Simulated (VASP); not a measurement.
# Ge5Pt (P-6m2) in VASP: a series of runs

Runs on Ge5Pt. Level: PBE. Tasks: single point.

Everything below comes from runs of VASP 6.6.1. Logs are shortened: lines on timing, memory, paths and dates and some standing lists are left out, and cuts for length are marked.

### Step 1. The cell of the first run

The structure is hexagonal, space group P-6m2 (No. 187). Conventional cell: a = 2.866 Å, b = 2.866 Å, c = 16.018 Å, α = 90.00°, β = 90.00°, γ = 120.00°. Ge (site symmetry 3m) has 3 Pt at 2.80 Å and 9 Ge at 2.87 to 3.39 Å within 3.7 Å. Within 3.8 Å of Ge (site symmetry 3m) lie 12 Ge at 2.87 to 3.39 Å. Ge (site symmetry -6m2) has 12 Ge at 2.87 to 3.24 Å within 3.8 Å. Pt (site symmetry -6m2) has 6 Ge at 2.80 Å and 6 Pt at 2.87 Å within 3.7 Å.

The cell was generated, and may not be a known phase.

### Step 2. Single point, PBE

INCAR

```
SYSTEM = Ge5Pt
  PREC = Accurate
  ENCUT = 500
  EDIFF = 1E-6
  ISMEAR = 0
  SIGMA = 0.2
  LREAL = .FALSE.
  LASPH = .TRUE.
  NELM = 120
  ALGO = Normal
  ISIF = 2
  LWAVE = .FALSE.
  LCHARG = .FALSE.
  GGA = PE
  NBANDS = 49
  GGA_COMPAT = .FALSE.
```

KPOINTS

```
Automatic mesh
0
G
  6 6 1
  0 0 0
```

POSCAR

```
Ge5Pt
1.0
    2.8664968944      0.0000000000      0.0000000000
   -1.4332484472      2.4824591304      0.0000000000
    0.0000000000      0.0000000000     16.0184251704
Ge Pt
5 1
Direct
    0.6666666667      0.3333333333      0.1413201699
    0.0000000000      0.0000000000      0.3258893172
    0.6666666667      0.3333333333      0.5000000000
    0.0000000000      0.0000000000      0.6741106828
    0.6666666667      0.3333333333      0.8586798301
    0.0000000000      0.0000000000      0.0000000000
```

Potentials or basis: VASP PAW PBE potentials, release 64 (Ge_d, Pt).

Run with:

```bash
$ cat potpaw_PBE.64/Ge_d/POTCAR potpaw_PBE.64/Pt/POTCAR > POTCAR
$ mpirun -np 1 vasp_std > vasp.out
```

OUTCAR:

```text
SYSTEM = Ge5Pt
   PREC = Accurate
   ENCUT = 500
   EDIFF = 1E-6
   ISMEAR = 0
   LREAL = .FALSE.
   LASPH = .TRUE.
   NELM = 120
   ISIF = 2
   GGA = PE

 ion  position               nearest neighbor table
   1  0.667  0.333  0.141-   6 2.80   6 2.80   6 2.80
   2  0.000  0.000  0.326-
   3  0.667  0.333  0.500-
   4  0.000  0.000  0.674-
   5  0.667  0.333  0.859-   6 2.80   6 2.80   6 2.80
   6  0.000  0.000  0.000-   1 2.80   5 2.80   1 2.80   5 2.80   1 2.80   5 2.80

  LATTYP: Found a hexagonal cell.
 ALAT       =     2.8664968944
 C/A-ratio  =     5.5881536804

  Lattice vectors:

 A1 = (   2.8664968944,   0.0000000000,   0.0000000000)
 A2 = (  -1.4332484472,   2.4824591304,   0.0000000000)
 A3 = (   0.0000000000,   0.0000000000,  16.0184251704)

Analysis of symmetry for initial positions (statically):
=====================================================================
 Subroutine PRICEL returns:
 Original cell was already a primitive cell.

 Routine SETGRP: Setting up the symmetry group for a
 hexagonal supercell.

 Subroutine GETGRP returns: Found 12 space group operations
 (whereof 12 operations were pure point group operations)
 out of a pool of 24 trial point group operations.

The static configuration has the point symmetry D_3h.

Analysis of symmetry for dynamics (positions and initial velocities):
=====================================================================
 Subroutine PRICEL returns:
 Original cell was already a primitive cell.

 Routine SETGRP: Setting up the symmetry group for a
 hexagonal supercell.

 Subroutine GETGRP returns: Found 12 space group operations
 (whereof 12 operations were pure point group operations)
 out of a pool of 24 trial point group operations.

The dynamic configuration has the point symmetry D_3h.

 Subroutine INISYM returns: Found 12 space group operations
 (whereof 12 operations are pure point group operations),
 and found     1 'primitive' translations

----------------------------------------------------------------------------------------

                                     Primitive cell

  volume of cell :     113.9865

  direct lattice vectors                    reciprocal lattice vectors
     2.866496894  0.000000000  0.000000000     0.348857870  0.201413185  0.000000000
    -1.433248447  2.482459130  0.000000000     0.000000000  0.402826370  0.000000000
     0.000000000  0.000000000 16.018425170     0.000000000  0.000000000  0.062428109

  length of vectors
     2.866496894  2.866496894 16.018425170     0.402826370  0.402826370  0.062428109

  position of ions in fractional coordinates (direct lattice)
     0.666666667  0.333333333  0.141320170
     0.000000000  0.000000000  0.325889317
     0.666666667  0.333333333  0.500000000
     0.000000000  0.000000000  0.674110683
     0.666666667  0.333333333  0.858679830
     0.000000000  0.000000000  0.000000000

  ion indices of the primitive-cell ions
   primitive index   ion index
                 1           1
                 2           2
                 3           3
                 4           4
                 5           5
                 6           6

----------------------------------------------------------------------------------------

 KPOINTS: Automatic mesh

Automatic generation of k-mesh.
 Grid dimensions read from file:
 generate k-points for:    6    6    1

 Generating k-lattice:

  Cartesian coordinates                     Fractional coordinates (reciprocal lattice)
     0.058142978  0.033568864  0.000000000     0.166666667  0.000000000  0.000000000
     0.000000000  0.067137728  0.000000000     0.000000000  0.166666667  0.000000000
     0.000000000  0.000000000  0.062428109     0.000000000  0.000000000  1.000000000

  Length of vectors
     0.067137728  0.067137728  0.062428109

  Shift w.r.t. Gamma in fractional coordinates (k-lattice)
     0.000000000  0.000000000  0.000000000

 Subroutine IBZKPT returns following result:
 ===========================================

 Found      7 irreducible k-points:

 Following reciprocal coordinates:
            Coordinates               Weight
  0.000000  0.000000  0.000000      1.000000
  0.166667  0.000000  0.000000      6.000000
  0.333333  0.000000  0.000000      6.000000
  0.500000  0.000000  0.000000      3.000000
  0.166667  0.166667  0.000000      6.000000
  0.333333  0.166667  0.000000     12.000000
  0.333333  0.333333  0.000000      2.000000
   k-points           NKPTS =      7   k-points in BZ     NKDIM =      7   number of bands    NBANDS=     49
   number of dos      NEDOS =    301   number of ions     NIONS =      6
   total plane-waves  NPLWV =  69120
   dimension x,y,z NGX =    24 NGY =   24 NGZ =  120
   dimension x,y,z NGXF=    48 NGYF=   48 NGZF=  240
   ions per type =               5   1
   NGX,Y,Z   is equivalent  to a cutoff of  13.92, 13.92, 12.45 a.u.
   NGXF,Y,Z  is equivalent  to a cutoff of  27.84, 27.84, 24.91 a.u.
 SYSTEM =  Ge5Pt
   PREC   = accura    normal or accurate (medium, high low for compatibility)
   ISTART =      0    job   : 0-new  1-cont  2-samecut
   ICHARG =      2    charge: 1-file 2-atom 10-const
   ISPIN  =      1    spin polarized calculation?
   LNONCOLLINEAR =      F non collinear calculations
   LSORBIT =      F    spin-orbit coupling
   LASPH  =      T    aspherical Exc in radial PAW
   ENCUT  =  500.0 eV  36.75 Ry    6.06 a.u.   5.23  5.23 29.21*2*pi/ulx,y,z
   NELM   =    120;   NELMIN=  2; NELMDL= -5     # of ELM steps
   EDIFF  = 0.1E-05   stopping-criterion for ELM
   LREAL  =      F    real-space projection
   EDIFFG = 0.1E-04   stopping-criterion for IOM
   NSW    =      0    number of steps for IOM
   IBRION =     -1    ionic relax: 0-MD 1-quasi-New 2-CG
   NFREE  =      0    steps in history (QN), initial steepest desc. (CG)
   ISIF   =      2    stress and relaxation
   ISYM   =      2    0-nonsym 1-usesym 2-fastsym
   POTIM  = 0.5000    time-step for ionic-motion
   TEBEG  =    0.0;   TEEND  =   0.0 temperature during run
   PSTRESS=    0.0 pullay stress
   NELECT =      80.0000    total number of electrons
   NUPDOWN=      -1.0000    fix difference up-down
   EMIN   =  10.00;   EMAX   =-10.00  energy-range for DOS
   EFERMI =   0.00;   METHOD = LEGACY
   ISMEAR =     0;   SIGMA  =   0.20  broadening in eV -4-tet -1-fermi 0-gaus
   EFERMI_NEDOS =   21; number of points for ismear=-14 and -15
   IALGO  =     38    algorithm
   IMIX   =      4    mixing-type and parameters
     AMIX     =   0.40;   BMIX     =  1.00
     AMIX_MAG =   1.60;   BMIX_MAG =  1.00
  volume/ion in A,a.u.               =      19.00       128.20
  Fermi-wavevector in a.u.,A,eV,Ry     =   1.454857  2.749281 28.798219  2.116609
  Thomas-Fermi vector in A             =   2.571959
   LORBIT       =      0    0 simple, 1 ext, 2 COOP (PROOUT), +10 PAW based schemes
   GGA     = PE    functional components
   LHFCALC =     F    Hartree Fock is set to
   AEXX    =    0.0000 exact exchange contribution
   IVDW    =     0    specifies the selected vdW correction
   LEPSILON=     F    determine dielectric tensor
   LRPA    =     F    only Hartree local field effects (RPA)
 non-spin polarized calculation
 Gauss-broadening in eV      SIGMA  =   0.20
  energy-cutoff  :      500.00
  volume of cell :      113.99
 maximum number of plane-waves:      2924
 NGX is ok and might be reduce to    24
   NGX = 11   NGY = 11   NGZ = 59

 number of electron      80.0000033 magnetization

 Free energy of the ion-electron system (eV)
  ---------------------------------------------------
  ext. energy  EPLUGINS =         0.00000000
  ---------------------------------------------------
  free energy    TOTEN  =       -27.58589007 eV

  energy without entropy =      -27.53882434  energy(sigma->0) =      -27.56235720

 E-fermi :   6.9714     XC(G=0): -11.3506

 val. band max:        6.7664490186   @ k =   0.3333   0.3333   0.0000
 cond. band min:       7.0007578241   @ k =   0.3333   0.0000   0.0000
 fundamental gap:      0.2343088055
 Fermi energy:         6.9713924765

 k-point     1 :       0.0000    0.0000    0.0000
  band No.  band energies     occupation
      1     -17.8909      2.00000
      2     -17.8877      2.00000
      3     -17.8877      2.00000
      4     -17.8832      2.00000
      5     -17.8795      2.00000
      6     -17.8685      2.00000
[... 41 lines left out ...]
     48      16.3703      0.00000
     49      16.5744      0.00000

 k-point     2 :       0.1667    0.0000    0.0000
  band No.  band energies     occupation
      1     -17.9004      2.00000
      2     -17.8841      2.00000
      3     -17.8835      2.00000
      4     -17.8646      2.00000
      5     -17.8572      2.00000
      6     -17.8556      2.00000
[... 41 lines left out ...]
     48      14.4814      0.00000
     49      14.6521      0.00000

 k-point     3 :       0.3333    0.0000    0.0000
  band No.  band energies     occupation
      1     -17.9257      2.00000
      2     -17.9075      2.00000
      3     -17.9056      2.00000
      4     -17.8544      2.00000
      5     -17.8458      2.00000
      6     -17.8353      2.00000
[... 41 lines left out ...]
     48      12.6416      0.00000
     49      12.6830      0.00000

 k-point     4 :       0.5000    0.0000    0.0000
  band No.  band energies     occupation
      1     -17.9385      2.00000
      2     -17.9195      2.00000
      3     -17.9173      2.00000
      4     -17.8713      2.00000
      5     -17.8597      2.00000
      6     -17.8498      2.00000
[... 41 lines left out ...]
     48      11.9150      0.00000
     49      11.9713      0.00000

 k-point     5 :       0.1667    0.1667    0.0000
  band No.  band energies     occupation
      1     -17.8944      2.00000
      2     -17.8757      2.00000
      3     -17.8746      2.00000
      4     -17.8598      2.00000
      5     -17.8559      2.00000
      6     -17.8498      2.00000
[... 41 lines left out ...]
     48      11.1717      0.00000
     49      11.5981      0.00000

 k-point     6 :       0.3333    0.1667    0.0000
  band No.  band energies     occupation
      1     -17.9014      2.00000
      2     -17.8829      2.00000
      3     -17.8807      2.00000
      4     -17.8619      2.00000
      5     -17.8519      2.00000
      6     -17.8445      2.00000
[... 41 lines left out ...]
     48       9.9817      0.00000
     49      10.0948      0.00000

 k-point     7 :       0.3333    0.3333    0.0000
  band No.  band energies     occupation
      1     -17.8557      2.00000
      2     -17.8485      2.00000
      3     -17.8436      2.00000
      4     -17.8365      2.00000
      5     -17.8356      2.00000
      6     -17.8352      2.00000
[... 41 lines left out ...]
     48       9.5664      0.00000
     49       9.9408      0.00000

------------------------ aborting loop because EDIFF is reached ----------------------------------------

  FORCE on cell =-STRESS in cart. coord.  units (eV):
  Direction    XX          YY          ZZ          XY          YZ          ZX
  --------------------------------------------------------------------------------------
  -------------------------------------------------------------------------------------
  Total       -0.1600394     -0.1600394     -0.1259373      0.0000000      0.0000000      0.0000000
  in kB       -2.2494905     -2.2494905     -1.7701564      0.0000000      0.0000000      0.0000000
  external PRESSURE =      -2.0897125 kB  Pullay stress =       0.0000000 kB

 VOLUME and BASIS-vectors are now :
 -----------------------------------------------------------------------------
  energy-cutoff  :      500.00
  volume of cell :      113.99
      direct lattice vectors                 reciprocal lattice vectors
     2.866496894  0.000000000  0.000000000     0.348857870  0.201413185  0.000000000
    -1.433248447  2.482459130  0.000000000     0.000000000  0.402826370  0.000000000
     0.000000000  0.000000000 16.018425170     0.000000000  0.000000000  0.062428109

 POSITION                                       TOTAL-FORCE (eV/Angst)
 -----------------------------------------------------------------------------------
      1.43325      0.82749      2.26373         0.000000      0.000000     -0.033001
      0.00000      0.00000      5.22023        -0.000000     -0.000000      0.007341
      1.43325      0.82749      8.00921         0.000000      0.000000     -0.000000
      0.00000      0.00000     10.79819        -0.000000      0.000000     -0.007341
      1.43325      0.82749     13.75470         0.000000      0.000000      0.033001
      0.00000      0.00000      0.00000         0.000000      0.000000     -0.000000
 -----------------------------------------------------------------------------------
    total drift:                               -0.000000      0.000000      0.000000

  FREE ENERGIE OF THE ION-ELECTRON SYSTEM (eV)
  ---------------------------------------------------
  free  energy   TOTEN  =       -27.5858900651 eV

  energy  without entropy=      -27.5388243425  energy(sigma->0) =      -27.56235720
```

It took 77 s on 1 thread of Intel Xeon 8481C, shared host; peak memory 0.25 GiB.

What came out:

| Property | Result |
| --- | --- |
| Free energy | -27.5859 eV |
| Pressure | -0.2 GPa |
| Largest force | 0.033 eV/Å |
| Band gap on the k mesh | zero (bands 40 and 41 overlap by 5.22 eV) |

Forces in eV/Å, atoms in the order of the input:
```
Ge   0.000  0.000 -0.033
Ge   0.000  0.000  0.007
Ge   0.000  0.000  0.000
Ge   0.000  0.000 -0.007
Ge   0.000  0.000  0.033
Pt   0.000  0.000  0.000
```

Levels at points of the mesh, in eV from the Fermi level:
```csv
k point,band 36,band 37,band 38,band 39,band 40,band 41,band 42,band 43,band 44,band 45
"(0.00, 0.00, 0.00)",-2.32,-1.73,-1.73,-1.13,2.70,4.65,8.91,8.91,9.20,9.20
"(0.50, 0.00, 0.00)",-3.61,-2.87,-2.46,-1.37,-0.27,0.07,0.18,2.10,2.21,3.36
```

Caveat: the k points lie up to 0.42 Å⁻¹ apart, too coarse for converged energies and pressures of a metal; spin-orbit coupling is left out, which moves the levels of the heavy elements.

### Step 3. Single point, PBE

This run uses another cell than the first one, of 19.07 Å³/atom.

INCAR

```
  PREC = Accurate
  ENCUT = 500
  EDIFF = 1E-6
  ISMEAR = 0
  SIGMA = 0.2
  LREAL = F
  LASPH = T
  NELM = 120
  ALGO = Normal
  ISIF = 2
  LWAVE = F
  LCHARG = F
  GGA = PE
  NBANDS = 49
  GGA_COMPAT = F
```

KPOINTS

```
Automatic mesh
0
Gamma
  6 6 1
```

POSCAR

```
Ge5Pt
1.0
    2.8643594063     -0.0000000026      0.0000000000
   -1.4321797009      2.4806080127      0.0000000000
    0.0000000000      0.0000000000     16.1051967587
Ge Pt
5 1
Direct
    0.0000000000      0.0000000000      0.8593759755
    0.6666666667      0.3333333333      0.6730100062
    0.0000000000      0.0000000000      0.5000000000
    0.6666666667      0.3333333333      0.3269899938
    0.0000000000      0.0000000000      0.1406240245
    0.6666666667      0.3333333333      0.0000000000
```

Potentials or basis: VASP PAW PBE potentials, release 64 (Ge_d, Pt).

Run with:

```bash
$ cat potpaw_PBE.64/Ge_d/POTCAR potpaw_PBE.64/Pt/POTCAR > POTCAR
$ mpirun -np 1 vasp_std > vasp.out
```

It took 72 s on 1 thread of Intel Xeon 8481C, shared host; peak memory 0.25 GiB.

The run converged. Its results:

- Free energy: -27.5850 eV
- Pressure: -0.2 GPa
- Largest force: 0.027 eV/Å
- Band gap on the k mesh: zero (bands 40 and 41 overlap by 5.13 eV)

Forces on the atoms (eV/Å):
```
Ge   0.000  0.000  0.002
Ge   0.000  0.000  0.027
Ge   0.000  0.000  0.000
Ge   0.000  0.000 -0.027
Ge   0.000  0.000 -0.002
Pt   0.000  0.000  0.000
```

Stress tensor (GPa, compression positive):
```
-0.02  0.00  0.00
 0.00 -0.02  0.00
 0.00  0.00 -0.56
```

Levels at points of the mesh, in eV from the Fermi level:
| k point | band 37 | band 38 | band 39 | band 40 | band 41 | band 42 | band 43 | band 44 |
| --- | --- | --- | --- | --- | --- | --- | --- | --- |
| (0.00, 0.00, 0.00) | -1.72 | -1.72 | -1.19 | 2.63 | 4.55 | 8.95 | 8.95 | 9.23 |
| (0.50, 0.00, 0.00) | -2.87 | -2.46 | -1.36 | -0.26 | 0.07 | 0.20 | 2.11 | 2.23 |

Caveat: the k points lie up to 0.42 Å⁻¹ apart, too coarse for converged energies and pressures of a metal; spin-orbit coupling is left out, which moves the levels of the heavy elements.

The gap in the log of VASP goes by the Fermi energy; the results here count the filled bands.